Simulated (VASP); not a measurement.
Runs of VASP 6.6.1 on WS2. The structure is that of space group R3m (No. 160), or close to it. The cells are those of the table. 

```csv
cell,gap on the mesh (eV),pressure (GPa),largest force (eV/Å)
"a = 6.577 Å, angles 27.2°, 3 atoms",1.14,-1.7,0.93
"a = 6.314 Å, angles 29.3°, 3 atoms",0.93,-3.2,0.22
"a = 6.572 Å, angles 26.9°, 3 atoms",1.17,1.7,0.72
"a = 6.043 Å, angles 30.9°, 3 atoms",(c),2.5,1.03
"a = 6.293 Å, angles 28.2°, 3 atoms",(b),(a),0.74
```

Alike in all rows: task single point; level PBE+D3(BJ); potentials or basis VASP PAW PBE potentials, release 64 (W_sv, S); no spin polarisation; k mesh 12 × 12 × 12; cutoff (eV) 520; smearing gaussian 0.05 eV.

Question: Estimate the missing entries.

Answer: (a) 11.4; (b) 0.96; (c) 0.28.

Caveats: spin-orbit coupling is left out, which moves the levels of the heavy elements; the stress differs along the axes, from -11 to 3 GPa (at least some runs); the cell stands under tension (at least some runs); the stress differs along the axes, from -9 to 7 GPa (at least some runs); the stress differs along the axes, from -2 to 11 GPa (at least some runs); forces of over 1 eV/Å act on the atoms, so gaps and moduli don't describe the material at rest (at least some runs); the stress differs along the axes, from 8 to 13 GPa (at least some runs).

A k mesh can miss the band edges, and the runs leave out spin-orbit coupling on W.

Run times: 5 timed runs behind this (PBE+D3(BJ) single point; inputs of 3 atoms) took 3 to 6.6 min of wall time each (median 5 min), on one MPI rank of AMD EPYC 9R45 (Zen 5) or Intel Xeon 6975P-C (Granite Rapids). Launch command: `mpirun -np 1 vasp_std > vasp.out`. The hosts were shared, so the times are rough.
